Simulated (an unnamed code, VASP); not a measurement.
**In in VASP and in the unnamed code**

Contents of INCAR:

```
SYSTEM = In
PREC = Accurate
ENCUT = 520
EDIFF = 1E-7
ISMEAR = -1
SIGMA = 0.1
LREAL = .False.
LASPH = .True.
NELM = 60
ALGO = Normal
ISIF = 2
LWAVE = .False.
LCHARG = .True.
GGA = RP
LELF = .True.
LVHAR = .True.
NBANDS = 34
```

Contents of KPOINTS:

```
Automatic mesh
0
Gamma
  12 12 4
  0 0 0
```

Contents of POSCAR:

```
In
1.0
    3.3530298382      0.0000000000      0.0000000000
   -1.6765149191      2.9038090195      0.0000000000
    0.0000000000      0.0000000000     10.8906786144
In
4
Direct
    1.0000000000      1.0000000000      1.0000000000
    1.0000000000      1.0000000000      0.5000000000
    0.3333333333      0.6666666667      0.2500000000
    0.6666666667      0.3333333333      0.7500000000
```

Input for the unnamed code:

```yaml
crystal:
  lattice:
    - [3.3530298382, 0.0, 0.0]
    - [-1.6765149191, 2.9038090195, 0.0]
    - [0.0, 0.0, 10.8906786144]
  atoms:
    - { symbol: In, position: [1.0, 1.0, 1.0] }
    - { symbol: In, position: [1.0, 1.0, 0.5] }
    - { symbol: In, position: [0.3333333333, 0.6666666667, 0.25] }
    - { symbol: In, position: [0.6666666667, 0.3333333333, 0.75] }
hamiltonian:
  xc: rpbe
  pseudopotentials:
    kind: paw
    paw:
      In: "pseudopotentials/In.paw"
basis:
  ecutwfc: 420
  fft_grid_basis: typed
kpoints:
  mp_grid: { grid: [12, 12, 4], shift: [0, 0, 0] }
magnetization:
  spin_polarized: false
scf:
  occupations: { method: fermi_dirac, width: 0.1 }
  lower_state_search: "off"
output:
  stress: true
```

Alike in both runs: task single point; functional RPBE; k mesh 12 × 12 × 4; occupations fermi-dirac, width 0.1 eV; no spin polarisation.

```csv
,VASP,unnamed code
version,VASP 6.6.1,unnamed code
potentials or method,"VASP PAW PBE potentials, release 64 (In_d)","plane waves (420 eV) with PAW, scalar-relativistic"
plane-wave cutoff (eV),520,420
valence electrons in the cell,52,52
```

```tsv
	VASP	unnamed code	unnamed code less VASP
pressure (GPa)	3.1	3.1	+0.03
traceless stress, the component that is largest in VASP (GPa)	0.07	0.07	-0.001
```

VASP's potentials were made for PBE, not for RPBE.

Run times:

- unnamed code: 5.4 s of wall time on 2 threads of an Arm Neoverse V1.

Each run was timed once on a host shared with other jobs, which can slow it. A run may also have computed things that aren't shown. The unnamed code was a development build.
